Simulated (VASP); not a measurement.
The system is Cr.

```xyz
1
Lattice="-1.3942 1.3942 1.3942 1.3942 -1.3942 1.3942 1.3942 1.3942 -1.3942" Properties=species:S:1:pos:R:3 pbc="T T T"
Cr    0.0000    0.0000    0.0000
```

Base run:

| Property | Result |
| --- | --- |
| Program | VASP 6.6.1 |
| Functional | LDA |
| Potentials or basis | VASP PAW LDA potentials, release 64 (Cr_pv) |
| Cutoff | 520 eV |
| k mesh | 16 × 16 × 16 |
| Occupations | fermi-dirac, width 0.3 eV |
| Spin | no spin polarisation |

Its results: band gap on the k mesh zero (band 6 reaches 14.48 eV, above the bottom of band 7 at 10.77 eV); pressure 2.4 GPa.

**Question.** After a change of settings the same cell gave: band gap on the k mesh zero (band 6 reaches 14.43 eV, above the bottom of band 7 at 10.72 eV); pressure -0.1 GPa. Which change was it?
A. cutoff from 520 eV to 500 eV; occupations from fermi-dirac, width 0.3 eV to gaussian, width 0.1 eV
B. occupations from fermi-dirac, width 0.3 eV to methfessel-paxton, width 1 eV; further incar settings from ALGO = Normal; EDIFF = 1e-06; NBANDS = 12 to ALGO = Normal; EDIFF = 1e-07; NBANDS = 12
C. cutoff from 520 eV to 500 eV; k mesh from 16 × 16 × 16 to 6 × 6 × 6; occupations from fermi-dirac, width 0.3 eV to fermi-dirac, width 0.1 eV
D. cutoff from 520 eV to 500 eV; k mesh from 16 × 16 × 16 to 8 × 8 × 8; occupations from fermi-dirac, width 0.3 eV to fermi-dirac, width 0.1 eV

**Answer.** A.

Caveats: the run has no spin polarisation.

Run times: 14 timed runs behind this (LDA single point) took 3.3 to 48 s of wall time each (median 8.3 s), on one MPI rank of various AMD EPYC and Intel Xeon processors. Launch command: `mpirun -np 1 vasp_std > vasp.out`. The hosts were shared with other jobs, which can slow a run.
